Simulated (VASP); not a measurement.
# Ti14WN16 (a cell with a defect) in VASP: single point with PBE

Aim: the single point of Ti14WN16 (a cell with a defect) with PBE.

Everything below comes from runs of VASP 6.6.1. Logs are shortened: lines on timing, memory, paths and dates and some standing lists are left out, and cuts for length are marked.

### 1 The cell of the first run

The cell holds a defect, 31 atoms: a = 7.355 Å, b = 7.355 Å, c = 7.355 Å, α = 109.47°, β = 109.47°, γ = 109.47°.

### 2 Single point, PBE

INCAR

```
SYSTEM = Ti14WN16
ALGO     = Normal         ! electronic algorithm
EDIFF    = 1E-6           ! SCF threshold, eV
ENCUT    = 520            ! plane-wave cutoff, eV
GGA      = PE             ! functional
GGA_COMPAT= .False.      
ISIF     = 2              ! what is computed and relaxed
ISMEAR   = 1              ! smearing method
LASPH    = .True.         ! aspherical terms in the spheres
LCHARG   = .False.        ! write CHGCAR
LREAL    = Auto         
LWAVE    = .False.        ! write WAVECAR
NBANDS   = 152            ! bands
NELM     = 120            ! most SCF steps
PREC     = Accurate       ! precision mode
SIGMA    = 0.1            ! smearing width, eV
```

KPOINTS

```
k-points
0
Gamma
  2 2 2
  0 0 0
```

POSCAR

```
Ti14WN16
1.0
   -4.2465873400      4.2465873400      4.2465873400
    4.2465873400     -4.2465873400      4.2465873400
    4.2465873400      4.2465873400     -4.2465873400
W Ti N
1 14 16
Direct
    0.1710505400      0.2475495000      0.1872218800
   -0.0106888600      0.2469586500      0.7520406500
    0.0011992100      0.5052564800      0.5032616100
   -0.0101981800      0.7403427900      0.2341644800
    0.2358000300     -0.0189559300      0.7472920700
    0.2605050800      0.2468808100      0.5419011500
    0.2403623600      0.7358473600     -0.0031582700
    0.4843496800     -0.0102869200      0.4828636300
    0.5370812500      0.2471511700      0.2470695500
    0.5021340100      0.5127136800      0.0126762500
    0.4968913500      0.7536102800      0.7412986900
    0.7424585700     -0.0110724900      0.2456398400
    0.7425719500      0.2467815300     -0.0282911800
    0.7417719600      0.5038148700      0.7397500100
    0.7513974000      0.7581717800      0.5079604100
   -0.0034523300     -0.0035845400      0.5000435700
   -0.0499116400      0.2464731000      0.2483497200
   -0.0010627700      0.4992446000      0.0002428900
   -0.0073294700      0.7441446700      0.7469202100
    0.2471447200      0.0168980000      0.2467990900
    0.2674711600      0.2472816000     -0.0235898300
    0.2470608800      0.4975056600      0.7505113600
    0.2460563100      0.7562662000      0.5038561400
    0.4992666100     -0.0070847900     -0.0065753800
    0.5041278700      0.2470474800      0.7573028700
    0.4773482600      0.4772885000      0.4768605400
    0.4952684300      0.7494194200      0.2497175600
    0.7466202400     -0.0053324400      0.7479277300
    0.7490705800      0.2467879700      0.5085699800
    0.7536409900      0.5011185400      0.2474536700
    0.7370106500      0.7380797400     -0.0053619400
```

Potentials or basis: VASP PAW PBE potentials, release 64 (W_sv, Ti_sv, N).

The run is started by

```sh
$ cat potpaw_PBE.64/W_sv/POTCAR potpaw_PBE.64/Ti_sv/POTCAR potpaw_PBE.64/N/POTCAR > POTCAR
$ mpirun -np 1 vasp_std > vasp.out
```

OUTCAR:

```text
SYSTEM = Ti14WN16
   EDIFF = 1E-6
   ENCUT = 520
   GGA = PE
   ISIF = 2
   ISMEAR = 1
   LASPH = .True.
   LREAL = Auto
   NELM = 120
   PREC = Accurate

 ion  position               nearest neighbor table
   1  0.171  0.248  0.187-  17 1.82  21 1.91  26 2.08  20 2.09   6 2.47   9 2.58  13 3.02   2 3.03

   2  0.989  0.247  0.752-  29 2.05  18 2.09  28 2.09  21 2.16  16 2.17  22 2.17  13 2.80   6 2.90
                             1 3.03
   3  0.001  0.505  0.503-  17 1.99  19 2.09  23 2.10  30 2.12  22 2.13  29 2.19   9 2.80   5 2.86

   4  0.990  0.740  0.234-  18 2.06  30 2.08  31 2.08  23 2.17  16 2.19  20 2.22
   5  0.236  0.981  0.747-  21 1.99  23 2.04  19 2.04  24 2.12  16 2.13  25 2.23   6 2.84   3 2.86
                            15 2.91
   6  0.261  0.247  0.542-  25 1.96  16 2.02  22 2.02  20 2.21  26 2.21   1 2.47  10 2.84   5 2.84
                             2 2.90   8 2.91  14 2.91
   7  0.240  0.736  0.997-  18 2.04  22 2.09  27 2.10  19 2.15  24 2.21  20 2.23  10 2.92   8 2.92
[... 10 lines left out ...]
  13  0.743  0.247  0.972-  25 1.93  28 2.05  18 2.05  17 2.10  24 2.21  30 2.21   2 2.80   9 2.90
                             1 3.02
  14  0.742  0.504  0.740-  19 2.06  31 2.10  29 2.11  26 2.13  25 2.18  18 2.22   6 2.91  15 2.92

  15  0.751  0.758  0.508-  28 2.04  16 2.09  19 2.10  27 2.15  30 2.21  26 2.23   5 2.91  14 2.92

  16  0.997  0.996  0.500-   6 2.02  15 2.09  12 2.13   5 2.13   2 2.17   4 2.19
  17  0.950  0.246  0.248-   1 1.82  12 1.99   3 1.99  13 2.10
  18  0.999  0.499  0.000-   7 2.04  13 2.05   4 2.06   2 2.09  14 2.22
  19  0.993  0.744  0.747-   5 2.04  14 2.06   3 2.09  15 2.10   7 2.15
  20  0.247  0.017  0.247-   1 2.09   8 2.13   6 2.21   4 2.22   7 2.23   9 2.24
  21  0.267  0.247  0.976-   1 1.91  10 1.99   5 1.99   2 2.16   9 2.29
  22  0.247  0.498  0.751-   6 2.02   7 2.09   3 2.13  10 2.13   2 2.17  11 2.19
  23  0.246  0.756  0.504-   5 2.04  11 2.09   8 2.10   3 2.10   4 2.17
  24  0.499  0.993  0.993-   9 2.01  11 2.08   5 2.12  12 2.12   7 2.21  13 2.21
  25  0.504  0.247  0.757-  13 1.93   6 1.96  14 2.18   8 2.18  10 2.22   5 2.23
  26  0.477  0.477  0.477-   1 2.08  14 2.13   6 2.21  11 2.22  15 2.23   9 2.24
  27  0.495  0.749  0.250-  10 2.04   8 2.06  12 2.08   7 2.10  15 2.15
  28  0.747  0.995  0.748-  15 2.04  13 2.05  11 2.06   2 2.09   8 2.22
  29  0.749  0.247  0.509-   9 2.03   2 2.05  14 2.11   8 2.11  12 2.18   3 2.19
  30  0.754  0.501  0.247-   9 2.01   4 2.08  10 2.12   3 2.12  15 2.21  13 2.21
  31  0.737  0.738  0.995-  10 2.03   4 2.08  14 2.10  12 2.11  11 2.16

  LATTYP: Found a body centered cubic cell.
 ALAT       =     8.4931746800

  Lattice vectors:

 A1 = (  -4.2465873400,   4.2465873400,   4.2465873400)
 A2 = (   4.2465873400,  -4.2465873400,   4.2465873400)
 A3 = (   4.2465873400,   4.2465873400,  -4.2465873400)

Analysis of symmetry for initial positions (statically):
=====================================================================
 Subroutine PRICEL returns:
 Original cell was already a primitive cell.

 Routine SETGRP: Setting up the symmetry group for a
 body centered cubic supercell.

 Subroutine GETGRP returns: Found  1 space group operations
 (whereof  1 operations were pure point group operations)
 out of a pool of 48 trial point group operations.

The static configuration has the point symmetry C_1 .

Analysis of symmetry for dynamics (positions and initial velocities):
=====================================================================
 Subroutine PRICEL returns:
 Original cell was already a primitive cell.

 Routine SETGRP: Setting up the symmetry group for a
 body centered cubic supercell.

 Subroutine GETGRP returns: Found  1 space group operations
 (whereof  1 operations were pure point group operations)
 out of a pool of 48 trial point group operations.

The dynamic configuration has the point symmetry C_1 .

 Subroutine INISYM returns: Found  1 space group operations
 (whereof  1 operations are pure point group operations),
 and found     1 'primitive' translations

----------------------------------------------------------------------------------------

                                     Primitive cell

  volume of cell :     306.3234

  direct lattice vectors                    reciprocal lattice vectors
    -4.246587340  4.246587340  4.246587340     0.000000000  0.117741603  0.117741603
     4.246587340 -4.246587340  4.246587340     0.117741603  0.000000000  0.117741603
     4.246587340  4.246587340 -4.246587340     0.117741603  0.117741603  0.000000000

  length of vectors
     7.355305032  7.355305032  7.355305032     0.166511772  0.166511772  0.166511772

  position of ions in fractional coordinates (direct lattice)
     0.171050540  0.247549500  0.187221880
     0.989311140  0.246958650  0.752040650
     0.001199210  0.505256480  0.503261610
     0.989801820  0.740342790  0.234164480
     0.235800030  0.981044070  0.747292070
     0.260505080  0.246880810  0.541901150
[... 23 lines left out ...]
     0.753640990  0.501118540  0.247453670
     0.737010650  0.738079740  0.994638060

  ion indices of the primitive-cell ions
   primitive index   ion index
                 1           1
                 2           2
                 3           3
                 4           4
                 5           5
                 6           6
[... 23 lines left out ...]
                30          30
                31          31

----------------------------------------------------------------------------------------

 KPOINTS: k-points

Automatic generation of k-mesh.
 Grid dimensions read from file:
 generate k-points for:    2    2    2

 Generating k-lattice:

  Cartesian coordinates                     Fractional coordinates (reciprocal lattice)
     0.000000000  0.058870801  0.058870801     0.500000000  0.000000000  0.000000000
     0.058870801  0.000000000  0.058870801     0.000000000  0.500000000  0.000000000
     0.058870801  0.058870801  0.000000000     0.000000000  0.000000000  0.500000000

  Length of vectors
     0.083255886  0.083255886  0.083255886

  Shift w.r.t. Gamma in fractional coordinates (k-lattice)
     0.000000000  0.000000000  0.000000000

 Subroutine IBZKPT returns following result:
 ===========================================

 Found      8 irreducible k-points:

 Following reciprocal coordinates:
            Coordinates               Weight
  0.000000  0.000000  0.000000      1.000000
  0.500000  0.000000  0.000000      1.000000
  0.000000  0.500000  0.000000      1.000000
  0.000000  0.000000  0.500000      1.000000
  0.500000 -0.000000  0.500000      1.000000
  0.500000  0.500000  0.000000      1.000000
 -0.000000  0.500000  0.500000      1.000000
  0.500000  0.500000  0.500000      1.000000
   k-points           NKPTS =      8   k-points in BZ     NKDIM =      8   number of bands    NBANDS=    152
   number of dos      NEDOS =    301   number of ions     NIONS =     31
   total plane-waves  NPLWV = 175616
   dimension x,y,z NGX =    56 NGY =   56 NGZ =   56
   dimension x,y,z NGXF=   112 NGYF=  112 NGZF=  112
   ions per type =               1  14  16
   NGX,Y,Z   is equivalent  to a cutoff of  12.66, 12.66, 12.66 a.u.
   NGXF,Y,Z  is equivalent  to a cutoff of  25.31, 25.31, 25.31 a.u.
 SYSTEM =  Ti14WN16
   PREC   = accura    normal or accurate (medium, high low for compatibility)
   ISTART =      0    job   : 0-new  1-cont  2-samecut
   ICHARG =      2    charge: 1-file 2-atom 10-const
   ISPIN  =      1    spin polarized calculation?
   LNONCOLLINEAR =      F non collinear calculations
   LSORBIT =      F    spin-orbit coupling
   LASPH  =      T    aspherical Exc in radial PAW
   ENCUT  =  520.0 eV  38.22 Ry    6.18 a.u.  13.68 13.68 13.68*2*pi/ulx,y,z
   NELM   =    120;   NELMIN=  2; NELMDL= -5     # of ELM steps
   EDIFF  = 0.1E-05   stopping-criterion for ELM
   LREAL  =      T    real-space projection
   EDIFFG = 0.1E-04   stopping-criterion for IOM
   NSW    =      0    number of steps for IOM
[... 5 lines left out ...]
   TEBEG  =    0.0;   TEEND  =   0.0 temperature during run
   PSTRESS=    0.0 pullay stress
   NELECT =     262.0000    total number of electrons
   NUPDOWN=      -1.0000    fix difference up-down
   EMIN   =  10.00;   EMAX   =-10.00  energy-range for DOS
   EFERMI =   0.00;   METHOD = LEGACY
   ISMEAR =     1;   SIGMA  =   0.10  broadening in eV -4-tet -1-fermi 0-gaus
   EFERMI_NEDOS =   21; number of points for ismear=-14 and -15
   IALGO  =     38    algorithm
   IMIX   =      4    mixing-type and parameters
     AMIX     =   0.40;   BMIX     =  1.00
     AMIX_MAG =   1.60;   BMIX_MAG =  1.00
  volume/ion in A,a.u.               =       9.88        66.68
  Fermi-wavevector in a.u.,A,eV,Ry     =   1.553991  2.936617 32.856552  2.414888
  Thomas-Fermi vector in A             =   2.658142
   LORBIT       =      0    0 simple, 1 ext, 2 COOP (PROOUT), +10 PAW based schemes
   GGA     = PE    functional components
   LHFCALC =     F    Hartree Fock is set to
   AEXX    =    0.0000 exact exchange contribution
   IVDW    =     0    specifies the selected vdW correction
   LEPSILON=     F    determine dielectric tensor
   LRPA    =     F    only Hartree local field effects (RPA)
 non-spin polarized calculation
 Methfessel and Paxton  Order N= 1 SIGMA  =   0.10
  energy-cutoff  :      520.00
  volume of cell :      306.32
 maximum number of plane-waves:      8272
 NGX is ok and might be reduce to    56
   NGX = 27   NGY = 27   NGZ = 27

 number of electron     261.9999997 magnetization

 Free energy of the ion-electron system (eV)
  ---------------------------------------------------
  ext. energy  EPLUGINS =         0.00000000
  ---------------------------------------------------
  free energy    TOTEN  =      -300.03918256 eV

  energy without entropy =     -300.04334624  energy(sigma->0) =     -300.04057045

 E-fermi :  10.5439     XC(G=0): -12.7633

 val. band max:       10.5191979861   @ k =   0.0000   0.5000   0.0000
 cond. band min:      10.5922068118   @ k =  -0.0000   0.5000   0.5000
 fundamental gap:      0.0730088257
 Fermi energy:        10.5438951387

 k-point     1 :       0.0000    0.0000    0.0000
  band No.  band energies     occupation
      1     -64.5301      2.00000
      2     -47.2379      2.00000
      3     -47.2264      2.00000
      4     -47.1397      2.00000
      5     -47.1147      2.00000
      6     -47.0985      2.00000
[... 1157 lines left out ...]
    142      11.8839     -0.00000
    143      11.9110     -0.00000
 [bands above 143 left out]

------------------------ aborting loop because EDIFF is reached ----------------------------------------

  FORCE on cell =-STRESS in cart. coord.  units (eV):
  Direction    XX          YY          ZZ          XY          YZ          ZX
  --------------------------------------------------------------------------------------
  -------------------------------------------------------------------------------------
  Total       15.5007436      8.6219199     15.7443780     -1.0742527      1.2093221     -7.7860617
  in kB       81.0742504     45.0956230     82.3485425     -5.6187130      6.3251729    -40.7237955
  external PRESSURE =      69.5061386 kB  Pullay stress =       0.0000000 kB

 VOLUME and BASIS-vectors are now :
 -----------------------------------------------------------------------------
  energy-cutoff  :      520.00
  volume of cell :      306.32
      direct lattice vectors                 reciprocal lattice vectors
    -4.246587340  4.246587340  4.246587340     0.000000000  0.117741603  0.117741603
     4.246587340 -4.246587340  4.246587340     0.117741603  0.000000000  0.117741603
     4.246587340  4.246587340 -4.246587340     0.117741603  0.117741603  0.000000000

 POSITION                                       TOTAL-FORCE (eV/Angst)
 -----------------------------------------------------------------------------------
      1.11991      0.47019      0.98257        -1.241611      0.596523      1.249283
      0.04114      6.34607      2.05632         0.028105     -0.463209     -0.021566
      4.27767     -0.00338      0.01356        -0.056767      0.163034      0.151431
     -0.06495      2.05375      6.35281         0.064326      0.482838      0.040325
      6.33818      0.00870      1.99399        -0.042199     -0.032118     -0.002791
      2.24337      2.35909     -0.14657         0.300234      0.008608     -0.298580
[... 23 lines left out ...]
     -0.02153      2.12319      4.27761         0.100646     -0.092350      0.222117
      4.22836      4.21928      2.04028         0.042739     -0.129464      0.084052
 -----------------------------------------------------------------------------------
    total drift:                                0.017625     -0.003732     -0.039323

  FREE ENERGIE OF THE ION-ELECTRON SYSTEM (eV)
  ---------------------------------------------------
  free  energy   TOTEN  =      -300.0391825564 eV

  energy  without entropy=     -300.0433462384  energy(sigma->0) =     -300.04057045
```

Run time: 33 min. Hardware: 1 thread of Intel Xeon 8259CL, shared host; peak memory 0.59 GiB.

Results:

- Free energy: -300.0392 eV
- Pressure: 7.0 GPa
- Largest force: 1.860 eV/Å
- Band gap on the k mesh: zero (bands 131 and 132 overlap by 0.21 eV)

Forces on the atoms (eV/Å):
```
W   -1.242  0.597  1.249
Ti   0.028 -0.463 -0.022
Ti  -0.057  0.163  0.151
Ti   0.064  0.483  0.040
Ti  -0.042 -0.032 -0.003
Ti   0.300  0.009 -0.299
Ti   0.303 -0.139 -0.143
Ti  -0.027  0.433 -0.166
Ti   0.565 -0.255 -0.557
Ti   0.025 -0.040  0.032
Ti  -0.034  0.467 -0.073
Ti  -0.187  0.162  0.055
Ti   0.150  0.794 -0.120
Ti   0.174  0.433  0.038
Ti   0.141 -0.132 -0.311
N   -0.035  0.047 -0.302
N    0.880 -0.033 -0.874
N   -0.090 -0.284 -0.032
N   -0.472 -0.042  0.103
N    0.081 -0.334 -0.011
N    0.063  0.070 -0.092
N    0.298  0.055  0.040
N   -0.094 -0.128 -0.054
N   -0.236 -0.088 -0.101
N   -0.249 -0.747  0.231
N    0.021 -0.305 -0.064
N   -0.101 -0.052  0.477
N    0.025 -0.289  0.092
N   -0.397 -0.126  0.407
N    0.101 -0.092  0.222
N    0.043 -0.129  0.084
```

Stress tensor (GPa, compression positive):
```
 8.11 -0.56 -4.07
-0.56  4.51  0.63
-4.07  0.63  8.23
```

Caveat: the k points lie up to 0.52 Å⁻¹ apart; spin-orbit coupling is left out, which moves the levels of the heavy elements.

The gap in the log of VASP goes by the Fermi energy; the results here count the filled bands.